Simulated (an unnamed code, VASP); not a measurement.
**AlN: VASP beside the unnamed code**

```
Al N
1.0
     3.13008    0.00000    0.00000
    -1.56504    2.71073    0.00000
     0.00000    0.00000    5.01923
Al N
2 2
Direct
  0.33333 0.66667 0.99685
  0.66667 0.33333 0.49685
  0.33333 0.66667 0.37815
  0.66667 0.33333 0.87815
```

Alike in both runs: functional PBE; k mesh 6 × 6 × 4; occupations gaussian, width 0.1 eV; no spin polarisation.

The unnamed code relaxed the structure, and its values are those at the end. VASP's run is a single point on that final structure, the one shown.

|  | VASP | unnamed code |
| --- | --- | --- |
| version | VASP 6.6.1 | unnamed code |
| potentials or method | VASP PAW PBE potentials, release 64 (Al, N), cutoff 520 eV | scalar-relativistic, plane waves, PAW |
| valence electrons in the cell | 16 | 16 |

```tsv
	VASP	unnamed code	unnamed code less VASP
gap on the k mesh at the Fermi level (eV)	4.05	4.04	-0.009
least direct gap on the mesh (eV)	4.05	4.04	-0.009
pressure (GPa)	-0.3	0.0	+0.27
rms of the force components (eV/Å)	0.007	0.007	+0.0004
```

Run times:

|  | VASP | unnamed code |
| --- | --- | --- |
| wall time | not given | 12 s |
| run on | 1 core | 1 thread |
| processor | Intel Xeon 8259CL | Intel Xeon Platinum 8259CL (Skylake/Cascade Lake) |
| launch command | `mpirun -np 1 vasp_std > vasp.out` | `dft run input.yaml --threads 1 --pin off --max-ram 2560MiB --backend cpu --events-out ev --progress --plain --runs-dir out` |

Each time is that of a single run on a shared host, so it is rough. The unnamed code's time covers its whole relaxation, of 8 steps. The unnamed code was a development build.
